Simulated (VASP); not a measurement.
# B3Rh in VASP: notebook

The runs below take B3Rh through relaxation of cell and atoms, single point, with PBE.

Program: VASP 6.6.1. These are calculated values, not measurements. Logs are shortened: lines on timing, memory, paths and dates and some standing lists are left out, and cuts for length are marked.

### Step 1. The cell of the first run

The structure is cubic, space group Pm-3m (No. 221). Conventional cell: a = 3.193 Å, b = 3.193 Å, c = 3.193 Å, α = 90.00°, β = 90.00°, γ = 90.00°. Within 3.0 Å of B (site symmetry 4/mmm) lie 8 B at 2.26 Å and 4 Rh at 2.26 Å. Within 3.0 Å of Rh (site symmetry m-3m) lie 12 B at 2.26 Å.

The cell was generated, and may not be a known phase.

### Step 2. Relaxation of cell and atoms, PBE

Input file INCAR:

```
PREC     = Accurate       # precision mode
ENCUT    = 500            # plane-wave cutoff, eV
EDIFF    = 1E-7           # SCF threshold, eV
ISMEAR   = 0              # smearing method
SIGMA    = 0.01           # smearing width, eV
LREAL    = False          # projectors in reciprocal space
LASPH    = True           # aspherical terms in the spheres
NELM     = 120            # most SCF steps
ALGO     = Normal         # electronic algorithm
ISIF     = 3              # what is computed and relaxed
LWAVE    = False          # write WAVECAR
LCHARG   = False          # write CHGCAR
GGA      = PE             # functional
IBRION   = 2              # ionic algorithm
NSW      = 100            # ionic steps
EDIFFG   = -0.01          # ionic threshold
GGA_COMPAT= False        
NELMIN   = 4
```

Input file KPOINTS:

```
Automatic mesh
0
Gamma
  12 12 12
```

Input file POSCAR:

```
B3Rh
1.0
    3.1927798743      0.0000000000      0.0000000000
    0.0000000000      3.1927798743      0.0000000000
    0.0000000000      0.0000000000      3.1927798743
B Rh
3 1
Direct
    0.5000000000      0.5000000000      0.0000000000
    0.0000000000      0.5000000000      0.5000000000
    0.5000000000      0.0000000000      0.5000000000
    0.0000000000      0.0000000000      0.0000000000
```

Potentials or basis: VASP PAW PBE potentials, release 64 (B, Rh_pv).

The run is started by

```
cat potpaw_PBE.64/B/POTCAR potpaw_PBE.64/Rh_pv/POTCAR > POTCAR
mpirun -np 1 vasp_std > vasp.out
```

OUTCAR:

```text
PREC = Accurate
   ENCUT = 500
   EDIFF = 1E-7
   ISMEAR = 0
   LREAL = False
   LASPH = True
   NELM = 120
   ISIF = 3
   GGA = PE
   IBRION = 2
   NSW = 100
   EDIFFG = -0.01
   NELMIN = 4

 ion  position               nearest neighbor table
   1  0.500  0.500  0.000-   4 2.26   4 2.26   4 2.26   4 2.26
   2  0.000  0.500  0.500-   4 2.26   4 2.26   4 2.26   4 2.26
   3  0.500  0.000  0.500-   4 2.26   4 2.26   4 2.26   4 2.26
   4  0.000  0.000  0.000-   1 2.26   2 2.26   3 2.26   2 2.26   3 2.26   1 2.26   2 2.26   2 2.26
                             1 2.26   3 2.26   3 2.26   1 2.26

  LATTYP: Found a simple cubic cell.
 ALAT       =     3.1927798743

  Lattice vectors:

 A1 = (   3.1927798743,   0.0000000000,   0.0000000000)
 A2 = (   0.0000000000,   3.1927798743,   0.0000000000)
 A3 = (   0.0000000000,   0.0000000000,   3.1927798743)

Analysis of symmetry for initial positions (statically):
=====================================================================
 Subroutine PRICEL returns:
 Original cell was already a primitive cell.

 Routine SETGRP: Setting up the symmetry group for a
 simple cubic supercell.

 Subroutine GETGRP returns: Found 48 space group operations
 (whereof 48 operations were pure point group operations)
 out of a pool of 48 trial point group operations.

The static configuration has the point symmetry O_h .

Analysis of symmetry for dynamics (positions and initial velocities):
=====================================================================
 Subroutine PRICEL returns:
 Original cell was already a primitive cell.

 Routine SETGRP: Setting up the symmetry group for a
 simple cubic supercell.

 Subroutine GETGRP returns: Found 48 space group operations
 (whereof 48 operations were pure point group operations)
 out of a pool of 48 trial point group operations.

The dynamic configuration has the point symmetry O_h .

 Subroutine INISYM returns: Found 48 space group operations
 (whereof 48 operations are pure point group operations),
 and found     1 'primitive' translations

----------------------------------------------------------------------------------------

                                     Primitive cell

  volume of cell :      32.5467

  direct lattice vectors                    reciprocal lattice vectors
     3.192779874  0.000000000  0.000000000     0.313206685  0.000000000  0.000000000
     0.000000000  3.192779874  0.000000000     0.000000000  0.313206685  0.000000000
     0.000000000  0.000000000  3.192779874     0.000000000  0.000000000  0.313206685

  length of vectors
     3.192779874  3.192779874  3.192779874     0.313206685  0.313206685  0.313206685

  position of ions in fractional coordinates (direct lattice)
     0.500000000  0.500000000  0.000000000
     0.000000000  0.500000000  0.500000000
     0.500000000  0.000000000  0.500000000
     0.000000000  0.000000000  0.000000000

  ion indices of the primitive-cell ions
   primitive index   ion index
                 1           1
                 2           2
                 3           3
                 4           4

----------------------------------------------------------------------------------------

 KPOINTS: Automatic mesh

Automatic generation of k-mesh.
 Grid dimensions read from file:
 generate k-points for:   12   12   12

 Generating k-lattice:

  Cartesian coordinates                     Fractional coordinates (reciprocal lattice)
     0.026100557  0.000000000  0.000000000     0.083333333  0.000000000  0.000000000
     0.000000000  0.026100557  0.000000000     0.000000000  0.083333333  0.000000000
     0.000000000  0.000000000  0.026100557     0.000000000  0.000000000  0.083333333

  Length of vectors
     0.026100557  0.026100557  0.026100557

  Shift w.r.t. Gamma in fractional coordinates (k-lattice)
     0.000000000  0.000000000  0.000000000

 Subroutine IBZKPT returns following result:
 ===========================================

 Found     84 irreducible k-points:

 Following reciprocal coordinates:
            Coordinates               Weight
  0.000000  0.000000  0.000000      1.000000
  0.083333  0.000000  0.000000      6.000000
  0.166667  0.000000  0.000000      6.000000
  0.250000  0.000000  0.000000      6.000000
  0.333333  0.000000  0.000000      6.000000
  0.416667  0.000000  0.000000      6.000000
[... 16 lines left out ...]
  0.333333  0.333333  0.000000     12.000000
  0.416667  0.333333  0.000000     24.000000
 [... further k-points ...]
   k-points           NKPTS =     84   k-points in BZ     NKDIM =     84   number of bands    NBANDS=     16
   number of dos      NEDOS =    301   number of ions     NIONS =      4
   total plane-waves  NPLWV =  13824
   dimension x,y,z NGX =    24 NGY =   24 NGZ =   24
   dimension x,y,z NGXF=    48 NGYF=   48 NGZF=   48
   ions per type =               3   1
   NGX,Y,Z   is equivalent  to a cutoff of  12.50, 12.50, 12.50 a.u.
   NGXF,Y,Z  is equivalent  to a cutoff of  24.99, 24.99, 24.99 a.u.
 SYSTEM =  unknown system
   PREC   = accura    normal or accurate (medium, high low for compatibility)
   ISTART =      0    job   : 0-new  1-cont  2-samecut
   ICHARG =      2    charge: 1-file 2-atom 10-const
   ISPIN  =      1    spin polarized calculation?
   LNONCOLLINEAR =      F non collinear calculations
   LSORBIT =      F    spin-orbit coupling
   LASPH  =      T    aspherical Exc in radial PAW
   ENCUT  =  500.0 eV  36.75 Ry    6.06 a.u.   5.82  5.82  5.82*2*pi/ulx,y,z
   NELM   =    120;   NELMIN=  4; NELMDL= -5     # of ELM steps
   EDIFF  = 0.1E-06   stopping-criterion for ELM
   LREAL  =      F    real-space projection
   EDIFFG = -.1E-01   stopping-criterion for IOM
   NSW    =    100    number of steps for IOM
   IBRION =      2    ionic relax: 0-MD 1-quasi-New 2-CG
   NFREE  =      1    steps in history (QN), initial steepest desc. (CG)
   ISIF   =      3    stress and relaxation
   ISYM   =      2    0-nonsym 1-usesym 2-fastsym
   POTIM  = 0.5000    time-step for ionic-motion
   TEBEG  =    0.0;   TEEND  =   0.0 temperature during run
   PSTRESS=    0.0 pullay stress
   NELECT =      24.0000    total number of electrons
   NUPDOWN=      -1.0000    fix difference up-down
   EMIN   =  10.00;   EMAX   =-10.00  energy-range for DOS
   EFERMI =   0.00;   METHOD = LEGACY
   ISMEAR =     0;   SIGMA  =   0.01  broadening in eV -4-tet -1-fermi 0-gaus
   EFERMI_NEDOS =   21; number of points for ismear=-14 and -15
   IALGO  =     38    algorithm
   IMIX   =      4    mixing-type and parameters
     AMIX     =   0.40;   BMIX     =  1.00
     AMIX_MAG =   1.60;   BMIX_MAG =  1.00
  volume/ion in A,a.u.               =       8.14        54.91
  Fermi-wavevector in a.u.,A,eV,Ry     =   1.479028  2.794957 29.763051  2.187523
  Thomas-Fermi vector in A             =   2.593236
   LORBIT       =      0    0 simple, 1 ext, 2 COOP (PROOUT), +10 PAW based schemes
   GGA     = PE    functional components
   LHFCALC =     F    Hartree Fock is set to
   AEXX    =    0.0000 exact exchange contribution
   IVDW    =     0    specifies the selected vdW correction
   LEPSILON=     F    determine dielectric tensor
   LRPA    =     F    only Hartree local field effects (RPA)
 conjugate gradient relaxation of ions
 non-spin polarized calculation
 Gauss-broadening in eV      SIGMA  =   0.01
  energy-cutoff  :      500.00
  volume of cell :       32.55
 maximum number of plane-waves:       844
 NGX is ok and might be reduce to    24
   NGX = 11   NGY = 11   NGZ = 11

 number of electron      23.9999988 magnetization

 Free energy of the ion-electron system (eV)
  ---------------------------------------------------
  ext. energy  EPLUGINS =         0.00000000
  ---------------------------------------------------
  free energy    TOTEN  =       -23.90279371 eV

  energy without entropy =      -23.90275561  energy(sigma->0) =      -23.90277466

 E-fermi :  11.6741     XC(G=0): -13.3173

 val. band max:       11.6467855560   @ k =   0.4167   0.1667   0.0000
 cond. band min:      11.6798796696   @ k =   0.5000   0.0833   0.0833
 fundamental gap:      0.0330941136
 Fermi energy:        11.6741329846

 k-point     1 :       0.0000    0.0000    0.0000
  band No.  band energies     occupation
      1     -36.5852      2.00000
      2     -36.5852      2.00000
      3     -36.5852      2.00000
      4      -4.1335      2.00000
      5       3.9608      2.00000
      6       3.9608      2.00000
[... 8 lines left out ...]
     15      14.4411      0.00000
     16      15.1466      0.00000

 k-point     2 :       0.0833    0.0000    0.0000
  band No.  band energies     occupation
      1     -36.5904      2.00000
      2     -36.5847      2.00000
      3     -36.5847      2.00000
      4      -4.0370      2.00000
      5       3.7532      2.00000
      6       3.9830      2.00000
[... 8 lines left out ...]
     15      14.5570      0.00000
     16      15.2012      0.00000

 k-point     3 :       0.1667    0.0000    0.0000
  band No.  band energies     occupation
      1     -36.6047      2.00000
      2     -36.5831      2.00000
      3     -36.5831      2.00000
      4      -3.7510      2.00000
      5       3.1319      2.00000
      6       4.0452      2.00000
[... 8 lines left out ...]
     15      14.7932      0.00000
     16      15.1469      0.00000

 k-point     4 :       0.2500    0.0000    0.0000
  band No.  band energies     occupation
      1     -36.6241      2.00000
      2     -36.5811      2.00000
      3     -36.5811      2.00000
      4      -3.2849      2.00000
      5       2.2047      2.00000
      6       4.1343      2.00000
[... 8 lines left out ...]
     15      14.8033      0.00000
     16      14.8762      0.00000

 k-point     5 :       0.3333    0.0000    0.0000
  band No.  band energies     occupation
      1     -36.6434      2.00000
      2     -36.5790      2.00000
      3     -36.5790      2.00000
      4      -2.6533      2.00000
      5       1.1451      2.00000
      6       4.2285      2.00000
[... 8 lines left out ...]
     15      14.3298      0.00000
     16      14.3978      0.00000

 k-point     6 :       0.4167    0.0000    0.0000
  band No.  band energies     occupation
      1     -36.6576      2.00000
      2     -36.5775      2.00000
      3     -36.5775      2.00000
      4      -1.8774      2.00000
      5       0.0801      2.00000
      6       4.3014      2.00000
[... 8 lines left out ...]
     15      13.6463      0.00000
     16      13.8591      0.00000
[... 267 lines left out ...]
 k-point    21 :       0.4167    0.2500    0.0000
  band No.  band energies     occupation
      1     -36.6536      2.00000
      2     -36.6165      2.00000
      3     -36.5735      2.00000
      4      -1.2759      2.00000
      5       0.6901      2.00000
      6       3.2946      2.00000
[... 8 lines left out ...]
     15      14.3582      0.00000
     16      15.9376      0.00000

 k-point    22 :       0.5000    0.2500    0.0000
  band No.  band energies     occupation
      1     -36.6588      2.00000
      2     -36.6160      2.00000
      3     -36.5729      2.00000
      4      -0.8099      2.00000
      5       0.1482      2.00000
      6       3.4549      2.00000
[... 8 lines left out ...]
     15      13.9869      0.00000
     16      16.2485      0.00000

 k-point    23 :       0.3333    0.3333    0.0000
  band No.  band energies     occupation
      1     -36.6374      2.00000
      2     -36.6374      2.00000
      3     -36.5730      2.00000
      4      -1.4376      2.00000
      5       1.5562      2.00000
      6       2.6322      2.00000
[... 8 lines left out ...]
     15      14.8581      0.00000
     16      15.6188      0.00000

 k-point    24 :       0.4167    0.3333    0.0000
  band No.  band energies     occupation
      1     -36.6516      2.00000
      2     -36.6360      2.00000
      3     -36.5715      2.00000
      4      -0.9101      2.00000
      5       1.1096      2.00000
      6       2.7799      2.00000
[... 8 lines left out ...]
     15      15.2055      0.00000
     16      15.4531      0.00000

 [... further k-points ...]

------------------------ aborting loop because EDIFF is reached ----------------------------------------

  FORCE on cell =-STRESS in cart. coord.  units (eV):
  Direction    XX          YY          ZZ          XY          YZ          ZX
  --------------------------------------------------------------------------------------
  -------------------------------------------------------------------------------------
  Total       -0.0221109     -0.0221109     -0.0221109      0.0000000     -0.0000000     -0.0000000
  in kB       -1.0884555     -1.0884555     -1.0884555      0.0000000     -0.0000000     -0.0000000
  external PRESSURE =      -1.0884555 kB  Pullay stress =       0.0000000 kB

 VOLUME and BASIS-vectors are now :
 -----------------------------------------------------------------------------
  energy-cutoff  :      500.00
  volume of cell :       32.55
      direct lattice vectors                 reciprocal lattice vectors
     3.192779874  0.000000000  0.000000000     0.313206685  0.000000000  0.000000000
     0.000000000  3.192779874  0.000000000     0.000000000  0.313206685  0.000000000
     0.000000000  0.000000000  3.192779874     0.000000000  0.000000000  0.313206685

 POSITION                                       TOTAL-FORCE (eV/Angst)
 -----------------------------------------------------------------------------------
      1.59639      1.59639      0.00000         0.000000      0.000000      0.000000
      0.00000      1.59639      1.59639         0.000000      0.000000      0.000000
      1.59639      0.00000      1.59639         0.000000      0.000000      0.000000
      0.00000      0.00000      0.00000         0.000000      0.000000      0.000000
 -----------------------------------------------------------------------------------
    total drift:                                0.000000      0.000000      0.000000

  FREE ENERGIE OF THE ION-ELECTRON SYSTEM (eV)
  ---------------------------------------------------
  free  energy   TOTEN  =       -23.9027937100 eV

  energy  without entropy=      -23.9027556104  energy(sigma->0) =      -23.90277466

 reached required accuracy - stopping structural energy minimisation
```

Wall time 27 s (1 thread of Intel Xeon (Emerald Rapids), shared host); peak memory 0.16 GiB.

What came out:

* Free energy: -23.9028 eV
* Pressure after relaxing: -0.1 GPa
* Band gap on the k mesh: zero (bands 12 and 13 overlap by 0.30 eV)

Final structure:
```yaml
crystal:
  lattice:
    - [3.19278, 0.00000, 0.00000]
    - [0.00000, 3.19278, 0.00000]
    - [0.00000, 0.00000, 3.19278]
  atoms:
    - { symbol: B, position: [0.50000, 0.50000, 0.00000] }
    - { symbol: B, position: [0.00000, 0.50000, 0.50000] }
    - { symbol: B, position: [0.50000, 0.00000, 0.50000] }
    - { symbol: Rh, position: [0.00000, 0.00000, 0.00000] }
```

Levels at points of the mesh, in eV from the Fermi level:
| k point | band 8 | band 9 | band 10 | band 11 | band 12 | band 13 | band 14 | band 15 | band 16 |
| --- | --- | --- | --- | --- | --- | --- | --- | --- | --- |
| (0.00, 0.00, 0.00) | -5.04 | -5.04 | -3.98 | -3.98 | -3.98 | 2.77 | 2.77 | 2.77 | 3.47 |
| (0.50, 0.00, 0.00) | -7.20 | -3.82 | -3.03 | -0.57 | -0.57 | -0.23 | 1.60 | 1.60 | 1.93 |
| (0.50, 0.50, 0.00) | -6.29 | -6.29 | -3.10 | -2.19 | -1.80 | 0.06 | 2.95 | 2.95 | 4.39 |
| (0.50, 0.50, 0.50) | -6.38 | -6.38 | -6.38 | -2.79 | -2.79 | 1.55 | 1.55 | 1.55 | 3.42 |

Caveat: the relaxation stopped at its first step, so nothing moved.

### Step 3. Single point, PBE

Input file INCAR:

```
PREC = Accurate
ENCUT = 500
EDIFF = 1E-6
ISMEAR = 0
SIGMA = 0.1
LREAL = F
LASPH = T
NELM = 120
ALGO = Normal
ISIF = 2
LWAVE = F
LCHARG = T
GGA = PE
LELF = T
LVHAR = T
NBANDS = 20
GGA_COMPAT = F
```

Input file KPOINTS:

```
regular mesh
0
Gamma
  6 6 6
```

Input file POSCAR:

```
B3Rh
1.0
    3.1940389003      0.0000000000      0.0000000000
    0.0000000000      3.1940389003      0.0000000000
    0.0000000000      0.0000000000      3.1902618224
B Rh
3 1
Direct
    0.5000000000      0.5000000000      0.0000000000
    0.0000000000      0.5000000000      0.5000000000
    0.5000000000      0.0000000000      0.5000000000
    0.0000000000      0.0000000000      0.0000000000
```

Potentials or basis: VASP PAW PBE potentials, release 64 (B, Rh_pv).

The run is started by

```
cat potpaw_PBE.64/B/POTCAR potpaw_PBE.64/Rh_pv/POTCAR > POTCAR
mpirun -np 1 vasp_std > vasp.out
```

It took 18 s on 1 thread of Intel Xeon 8481C, shared host; peak memory 0.15 GiB.

Results (log left out):

* Free energy: -23.8993 eV
* Pressure: 0.0 GPa
* Band gap on the k mesh: 0.15 eV (least direct gap 0.33 eV)

Stress tensor (GPa, compression positive):
```
-0.06  0.00  0.00
 0.00 -0.06  0.00
 0.00  0.00  0.10
```

Levels at points of the mesh, in eV from the valence-band top:
```csv
k point,band 8,band 9,band 10,band 11,band 12,band 13,band 14,band 15,band 16,band 17
"(0.00, 0.00, 0.00)",-4.65,-4.63,-3.55,-3.55,-3.55,3.16,3.16,3.16,3.87,3.88
"(0.50, 0.00, 0.00)",-6.78,-3.40,-2.61,-0.19,-0.17,0.16,2.01,2.01,2.32,6.17
"(0.50, 0.50, 0.00)",-5.87,-5.87,-2.68,-1.77,-1.39,0.46,3.35,3.35,4.79,5.73
"(0.00, 0.00, 0.50)",-6.79,-3.40,-2.59,-0.18,-0.18,0.15,2.01,2.01,2.32,6.16
"(0.50, 0.00, 0.50)",-5.89,-5.87,-2.67,-1.78,-1.38,0.45,3.33,3.33,4.79,5.72
"(0.50, 0.50, 0.50)",-5.99,-5.99,-5.98,-2.37,-2.36,1.96,1.97,1.97,3.82,8.40
```

A k mesh can miss the band edges.

The gap in the log of VASP goes by the Fermi energy; the results here count the filled bands.